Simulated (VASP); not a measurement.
# CuO (Cccm) in VASP: a series of runs

CuO is run at these levels: PBEsol+U, PBEsol; tasks: relaxation of cell and atoms, single point.

Program: VASP 6.6.1. These are calculated values, not measurements. Logs are shortened: lines on timing, memory, paths and dates and some standing lists are left out, and cuts for length are marked.

## 1. The cell of the first run

The structure is orthorhombic, space group Cccm (No. 66). The conventional cell has a = 3.982 Å, b = 4.307 Å, c = 5.156 Å, α = 90.00°, β = 90.00°, γ = 90.00°. Cu (site symmetry 2/m) has 4 O at 1.95 Å within 2.6 Å. O (site symmetry 222) has 4 Cu at 1.95 Å and 2 O at 2.58 Å within 2.6 Å.

## 2. Relaxation of cell and atoms, PBEsol+U

Input file INCAR:

```
ALGO = Normal
EDIFF = 1E-7
EDIFFG = -0.01
ENCUT = 600
GGA = PS
IBRION = 2
ISIF = 3
ISMEAR = -1
LASPH = T
LCHARG = F
LDAU = T
LDAUJ = 0 0
LDAUL = 2 -1
LDAUPRINT = 1
LDAUTYPE = 2
LDAUU = 8 0
LMAXMIX = 4
LREAL = F
LWAVE = F
NELM = 150
NSW = 60
PREC = Accurate
SIGMA = 0.05
```

Input file KPOINTS:

```
k-points
0
Gamma
  9 9 5
```

Input file POSCAR:

```
CuO
1.0
    1.9909680000     -2.1535500000      0.0000000000
    1.9909680000      2.1535500000      0.0000000000
    0.0000000000      0.0000000000      5.1559280000
Cu O
2 2
Direct
    0.5000000000      0.0000000000      0.0000000000
    0.0000000000      0.5000000000      0.5000000000
    0.5000000000      0.5000000000      0.2500000000
    0.5000000000      0.5000000000      0.7500000000
```

Potentials or basis: VASP PAW PBE potentials, release 64 (Cu, O).

The run is started by

```console
> cat potpaw_PBE.64/Cu/POTCAR potpaw_PBE.64/O/POTCAR > POTCAR
> mpirun -np 1 vasp_std > vasp.out
```

OUTCAR:

```text
EDIFF = 1E-7
   EDIFFG = -0.01
   ENCUT = 600
   GGA = PS
   IBRION = 2
   ISIF = 3
   ISMEAR = -1
   LASPH = T
   LREAL = F
   NELM = 150
   NSW = 60
   PREC = Accurate

 ion  position               nearest neighbor table
   1  0.500  0.000  0.000-   3 1.95   4 1.95   3 1.95   4 1.95
   2  0.000  0.500  0.500-   3 1.95   4 1.95   3 1.95   4 1.95
   3  0.500  0.500  0.250-   1 1.95   2 1.95   1 1.95   2 1.95
   4  0.500  0.500  0.750-   1 1.95   2 1.95   1 1.95   2 1.95

  LATTYP: Found a base centered orthorhombic cell.
 ALAT       =     3.9819360000
 B/A-ratio  =     1.0816597755
 C/A-ratio  =     1.2948294498

  Lattice vectors:

 A1 = (   1.9909680000,  -2.1535500000,   0.0000000000)
 A2 = (   1.9909680000,   2.1535500000,   0.0000000000)
 A3 = (   0.0000000000,   0.0000000000,   5.1559280000)

Analysis of symmetry for initial positions (statically):
=====================================================================
 Subroutine PRICEL returns:
 Original cell was already a primitive cell.

 Routine SETGRP: Setting up the symmetry group for a
 base centered orthorhombic supercell.

 Subroutine GETGRP returns: Found  8 space group operations
 (whereof  4 operations were pure point group operations)
 out of a pool of  8 trial point group operations.

The static configuration has the point symmetry C_2h.
 The point group associated with its full space group is D_2h.

Analysis of symmetry for dynamics (positions and initial velocities):
=====================================================================
 Subroutine PRICEL returns:
 Original cell was already a primitive cell.

 Routine SETGRP: Setting up the symmetry group for a
 base centered orthorhombic supercell.

 Subroutine GETGRP returns: Found  8 space group operations
 (whereof  4 operations were pure point group operations)
 out of a pool of  8 trial point group operations.

The dynamic configuration has the point symmetry C_2h.
 The point group associated with its full space group is D_2h.

 Subroutine INISYM returns: Found  8 space group operations
 (whereof  4 operations are pure point group operations),
 and found     1 'primitive' translations

----------------------------------------------------------------------------------------

                                     Primitive cell

  volume of cell :      44.2136

  direct lattice vectors                    reciprocal lattice vectors
     1.990968000 -2.153550000  0.000000000     0.251134122 -0.232174781  0.000000000
     1.990968000  2.153550000  0.000000000     0.251134122  0.232174781  0.000000000
     0.000000000  0.000000000  5.155928000     0.000000000  0.000000000  0.193951506

  length of vectors
     2.932870809  2.932870809  5.155928000     0.342013854  0.342013854  0.193951506

  position of ions in fractional coordinates (direct lattice)
     0.500000000  0.000000000  0.000000000
     0.000000000  0.500000000  0.500000000
     0.500000000  0.500000000  0.250000000
     0.500000000  0.500000000  0.750000000

  ion indices of the primitive-cell ions
   primitive index   ion index
                 1           1
                 2           2
                 3           3
                 4           4

----------------------------------------------------------------------------------------

 KPOINTS: k-points

[... 108 lines left out ...]

--------------------------------------- Ionic step        1  -------------------------------------------

 number of electron      33.9999991 magnetization

 Free energy of the ion-electron system (eV)
  ---------------------------------------------------
  ext. energy  EPLUGINS =         0.00000000
  ---------------------------------------------------
  free energy    TOTEN  =       -16.32601529 eV

  energy without entropy =      -16.30706851  energy(sigma->0) =      -16.31654190

------------------------ aborting loop because EDIFF is reached ----------------------------------------

  FORCE on cell =-STRESS in cart. coord.  units (eV):
  Direction    XX          YY          ZZ          XY          YZ          ZX
  --------------------------------------------------------------------------------------
  -------------------------------------------------------------------------------------
  Total       -2.3793984     -2.6925123     -3.4447906      0.0000000      0.0000000      0.0000000
  in kB      -86.2227083    -97.5690774   -124.8295298      0.0000000      0.0000000      0.0000000
  external PRESSURE =    -102.8737718 kB  Pullay stress =       0.0000000 kB
[... 133 lines left out ...]
  FREE ENERGIE OF THE ION-ELECTRON SYSTEM (eV)
  ---------------------------------------------------
  free  energy   TOTEN  =       -16.4362618510 eV

  energy  without entropy=      -16.4178271730  energy(sigma->0) =      -16.42704451

atom =   1  type =  1  l = 2

 onsite density matrix

spin component  1

  0.9593  0.0000 -0.0129  0.0000 -0.0000
  0.0000  0.8931  0.0000 -0.0731  0.0000
 -0.0129  0.0000  0.9770  0.0000  0.0003
  0.0000 -0.0731  0.0000  0.9024  0.0000
 -0.0000  0.0000  0.0003  0.0000  0.9715

spin component  2

  0.9593  0.0000 -0.0129  0.0000 -0.0000
  0.0000  0.8931  0.0000 -0.0731  0.0000
 -0.0129  0.0000  0.9770  0.0000  0.0003
  0.0000 -0.0731  0.0000  0.9024  0.0000
 -0.0000  0.0000  0.0003  0.0000  0.9715

 occupancies and eigenvectors

  o =  0.8245  v = -0.0000 -0.7292 -0.0000 -0.6843 -0.0000  0.0000  0.0000  0.0000  0.0000  0.0000      0.0000  0.0000  0.0000  0.0000  0.0000  0.0000  0.0000  0.0000  0.0000  0.0000
  o =  0.8245  v =  0.0000  0.0000  0.0000  0.0000  0.0000 -0.0000 -0.7292 -0.0000 -0.6843 -0.0000      0.0000  0.0000  0.0000  0.0000  0.0000  0.0000  0.0000  0.0000  0.0000  0.0000
  o =  0.9524  v =  0.8844  0.0000  0.4666 -0.0000 -0.0063  0.0000  0.0000  0.0000  0.0000  0.0000      0.0000  0.0000  0.0000  0.0000  0.0000  0.0000  0.0000  0.0000  0.0000  0.0000
  o =  0.9524  v =  0.0000  0.0000  0.0000  0.0000  0.0000  0.8844  0.0000  0.4666 -0.0000 -0.0063      0.0000  0.0000  0.0000  0.0000  0.0000  0.0000  0.0000  0.0000  0.0000  0.0000
  o =  0.9710  v =  0.0000 -0.6843 -0.0000  0.7292 -0.0000  0.0000  0.0000  0.0000  0.0000  0.0000      0.0000  0.0000  0.0000  0.0000  0.0000  0.0000  0.0000  0.0000  0.0000  0.0000
  o =  0.9710  v =  0.0000  0.0000  0.0000  0.0000  0.0000  0.0000 -0.6843 -0.0000  0.7292 -0.0000      0.0000  0.0000  0.0000  0.0000  0.0000  0.0000  0.0000  0.0000  0.0000  0.0000
  o =  0.9715  v =  0.0000  0.0000  0.0000  0.0000  0.0000  0.0156 -0.0000 -0.0161  0.0000  0.9997      0.0000  0.0000  0.0000  0.0000  0.0000  0.0000  0.0000  0.0000  0.0000  0.0000
  o =  0.9715  v =  0.0156 -0.0000 -0.0161  0.0000  0.9997  0.0000  0.0000  0.0000  0.0000  0.0000      0.0000  0.0000  0.0000  0.0000  0.0000  0.0000  0.0000  0.0000  0.0000  0.0000
  o =  0.9838  v =  0.0000  0.0000  0.0000  0.0000  0.0000 -0.4664 -0.0000  0.8843  0.0000  0.0215      0.0000  0.0000  0.0000  0.0000  0.0000  0.0000  0.0000  0.0000  0.0000  0.0000
  o =  0.9838  v = -0.4664 -0.0000  0.8843  0.0000  0.0215  0.0000  0.0000  0.0000  0.0000  0.0000      0.0000  0.0000  0.0000  0.0000  0.0000  0.0000  0.0000  0.0000  0.0000  0.0000

atom =   2  type =  1  l = 2

 onsite density matrix

spin component  1

  0.9593  0.0000  0.0129  0.0000  0.0000
  0.0000  0.8931  0.0000  0.0731  0.0000
  0.0129  0.0000  0.9770  0.0000  0.0003
  0.0000  0.0731  0.0000  0.9024  0.0000
  0.0000  0.0000  0.0003  0.0000  0.9715

spin component  2

  0.9593  0.0000  0.0129  0.0000  0.0000
  0.0000  0.8931  0.0000  0.0731  0.0000
  0.0129  0.0000  0.9770  0.0000  0.0003
  0.0000  0.0731  0.0000  0.9024  0.0000
  0.0000  0.0000  0.0003  0.0000  0.9715

 occupancies and eigenvectors

  o =  0.8245  v =  0.0000  0.7292 -0.0000 -0.6843 -0.0000  0.0000  0.0000  0.0000  0.0000  0.0000      0.0000  0.0000  0.0000  0.0000  0.0000  0.0000  0.0000  0.0000  0.0000  0.0000
  o =  0.8245  v =  0.0000  0.0000  0.0000  0.0000  0.0000  0.0000  0.7292 -0.0000 -0.6843 -0.0000      0.0000  0.0000  0.0000  0.0000  0.0000  0.0000  0.0000  0.0000  0.0000  0.0000
  o =  0.9524  v =  0.8844  0.0000 -0.4666  0.0000  0.0063  0.0000  0.0000  0.0000  0.0000  0.0000      0.0000  0.0000  0.0000  0.0000  0.0000  0.0000  0.0000  0.0000  0.0000  0.0000
  o =  0.9524  v =  0.0000  0.0000  0.0000  0.0000  0.0000  0.8844  0.0000 -0.4666  0.0000  0.0063      0.0000  0.0000  0.0000  0.0000  0.0000  0.0000  0.0000  0.0000  0.0000  0.0000
  o =  0.9710  v =  0.0000  0.6843  0.0000  0.7292 -0.0000  0.0000  0.0000  0.0000  0.0000  0.0000      0.0000  0.0000  0.0000  0.0000  0.0000  0.0000  0.0000  0.0000  0.0000  0.0000
  o =  0.9710  v =  0.0000  0.0000  0.0000  0.0000  0.0000  0.0000  0.6843  0.0000  0.7292 -0.0000      0.0000  0.0000  0.0000  0.0000  0.0000  0.0000  0.0000  0.0000  0.0000  0.0000
  o =  0.9715  v =  0.0000  0.0000  0.0000  0.0000  0.0000 -0.0156  0.0000 -0.0161  0.0000  0.9997      0.0000  0.0000  0.0000  0.0000  0.0000  0.0000  0.0000  0.0000  0.0000  0.0000
  o =  0.9715  v = -0.0156  0.0000 -0.0161  0.0000  0.9997  0.0000  0.0000  0.0000  0.0000  0.0000      0.0000  0.0000  0.0000  0.0000  0.0000  0.0000  0.0000  0.0000  0.0000  0.0000
  o =  0.9838  v =  0.0000  0.0000  0.0000  0.0000  0.0000 -0.4664 -0.0000 -0.8843 -0.0000 -0.0215      0.0000  0.0000  0.0000  0.0000  0.0000  0.0000  0.0000  0.0000  0.0000  0.0000
  o =  0.9838  v = -0.4664 -0.0000 -0.8843 -0.0000 -0.0215  0.0000  0.0000  0.0000  0.0000  0.0000      0.0000  0.0000  0.0000  0.0000  0.0000  0.0000  0.0000  0.0000  0.0000  0.0000

--------------------------------------- Ionic step        5  -------------------------------------------

 number of electron      33.9999992 magnetization

 Free energy of the ion-electron system (eV)
  ---------------------------------------------------
  ext. energy  EPLUGINS =         0.00000000
  ---------------------------------------------------
  free energy    TOTEN  =       -16.43747374 eV

  energy without entropy =      -16.41897384  energy(sigma->0) =      -16.42822379

 E-fermi :   4.8802     XC(G=0): -11.9414

 val. band max:        4.8779528056   @ k =  -0.4444   0.1111   0.0000
 cond. band min:       4.8802022214   @ k =  -0.3333   0.1111   0.0000
 fundamental gap:      0.0022494159
 Fermi energy:         4.8801652911

 k-point     1 :       0.0000    0.0000    0.0000
  band No.  band energies     occupation
      1     -14.9546      2.00000
      2     -13.4030      2.00000
      3      -3.9494      2.00000
      4      -1.4185      2.00000
      5      -1.2656      2.00000
      6      -0.5217      2.00000
[... 565 lines left out ...]
     20      12.6362      0.00000
     21      15.0299      0.00000

 [... further k-points ...]
[... 5 lines left out ...]
  --------------------------------------------------------------------------------------
  -------------------------------------------------------------------------------------
  Total        0.0178970      0.0156105      0.0052852      0.0000000      0.0000000      0.0000000
  in kB        0.7010717      0.6115029      0.2070339      0.0000000      0.0000000      0.0000000
  external PRESSURE =       0.5065362 kB  Pullay stress =       0.0000000 kB
[... 19 lines left out ...]
  FREE ENERGIE OF THE ION-ELECTRON SYSTEM (eV)
  ---------------------------------------------------
  free  energy   TOTEN  =       -16.4374737350 eV

  energy  without entropy=      -16.4189738423  energy(sigma->0) =      -16.42822379

 reached required accuracy - stopping structural energy minimisation
```

Run time: 2 min. Hardware: 1 thread of Intel Xeon 6975P-C (Granite Rapids), shared host; peak memory 0.21 GiB.

What came out:

* Free energy: -16.4375 eV
* Relaxed volume: 10.23 Å³/atom
* Relaxed cell: a = 2.849 Å, b = 2.849 Å, c = 5.054 Å, α = 90.00°, β = 90.00°, γ = 94.26°
* Space group after relaxing (to 0.1 Å): Cccm (No. 66)
* Energy gained by relaxing: 27.9 meV/atom
* Ionic steps: 5
* Pressure after relaxing: 0.1 GPa
* Band gap on the k mesh: zero (bands 17 and 18 overlap by 1.02 eV)

Step by step:
```csv
step,energy change (eV),largest force (eV/Å),pressure (GPa),volume (Å³)
1,0.0000,0.0000,-10.29,44.21
2,-0.0835,0.0000,5.74,39.82
3,-0.1081,0.0000,-0.16,41.15
4,-0.1102,0.0000,-0.14,41.05
5,-0.1115,0.0000,0.05,40.90
```

Final structure:
```yaml
crystal:
  lattice:
    - [1.93803, -2.08772, 0.00000]
    - [1.93803, 2.08772, 0.00000]
    - [0.00000, 0.00000, 5.05433]
  atoms:
    - { symbol: Cu, position: [0.50000, 0.00000, 0.00000] }
    - { symbol: Cu, position: [0.00000, 0.50000, 0.50000] }
    - { symbol: O, position: [0.50000, 0.50000, 0.25000] }
    - { symbol: O, position: [0.50000, 0.50000, 0.75000] }
```

Eigenvalues of the final occupation matrices:
```csv
site,spin,trace,eigenvalues
site 1 d,1,4.70,0.82 0.95 0.97 0.97 0.98
site 1 d,2,4.70,0.82 0.95 0.97 0.97 0.98
site 2 d,1,4.70,0.82 0.95 0.97 0.97 0.98
site 2 d,2,4.70,0.82 0.95 0.97 0.97 0.98
```

Caveat: the PAW data sets were made with another functional, which shifts forces and pressure a little; U without spin polarisation on a metal has little footing.

## 3. Single point, PBEsol

This run uses another cell than the first one, of 10.62 Å³/atom.

Input file INCAR:

```
PREC = Accurate
ENCUT = 1340
EDIFF = 1E-6
ISMEAR = -1
SIGMA = 0.05
LREAL = F
LASPH = T
NELM = 120
ALGO = Normal
ISIF = 2
LWAVE = F
LCHARG = T
GGA = PS
LELF = T
LVHAR = T
NBANDS = 33
GGA_COMPAT = F
```

Input file KPOINTS:

```
Automatic mesh
0
Gamma
  8 8 5
```

POSCAR, as its differences from that of step 2:

```diff
@@ -2,4 +2,4 @@
 1.0
-    1.9909680000     -2.1535500000      0.0000000000
-    1.9909680000      2.1535500000      0.0000000000
+    1.9511486400     -2.1104790000      0.0000000000
+    1.9511486400      2.1104790000      0.0000000000
     0.0000000000      0.0000000000      5.1559280000
```

Potentials or basis: VASP PAW PBE potentials, release 64 (Cu_sv_GW, O_h).

The run is started by

```console
> cat potpaw_PBE.64/Cu_sv_GW/POTCAR potpaw_PBE.64/O_h/POTCAR > POTCAR
> mpirun -np 1 vasp_std > vasp.out
```

Wall time 8.1 min (1 thread of Intel Xeon Platinum 8375C at 2.90GHz (Ice Lake), shared host); peak memory 0.52 GiB.

Results (log left out):

| Property | Result |
| --- | --- |
| Free energy | -21.6782 eV |
| Pressure | -0.9 GPa |
| Band gap on the k mesh | zero (bands 25 and 26 overlap by 0.87 eV) |

Stress tensor (GPa, compression positive):
```
 0.60  0.00  0.00
 0.00 -0.39  0.00
 0.00  0.00 -2.79
```

Levels at points of the mesh, in eV from the Fermi level:
```tsv
k point	band 21	band 22	band 23	band 24	band 25	band 26	band 27	band 28	band 29	band 30
(0.00, 0.00, 0.00)	-2.45	-2.44	-2.37	-2.02	0.60	0.79	1.45	6.05	7.34	13.56
(0.50, 0.00, 0.00)	-2.28	-1.95	-1.60	-1.55	0.24	0.46	3.37	6.04	6.47	11.09
(0.50, 0.50, 0.00)	-2.39	-2.36	-1.61	-1.20	-1.15	1.21	1.99	7.08	9.19	10.64
```

Caveat: the PAW data sets were made with another functional, which shifts forces and pressure a little; semilocal functionals often make such compounds metallic where correlation or magnetic order opens a gap, which also shifts bond lengths.

The gap in the log of VASP goes by the Fermi energy; the results here count the filled bands.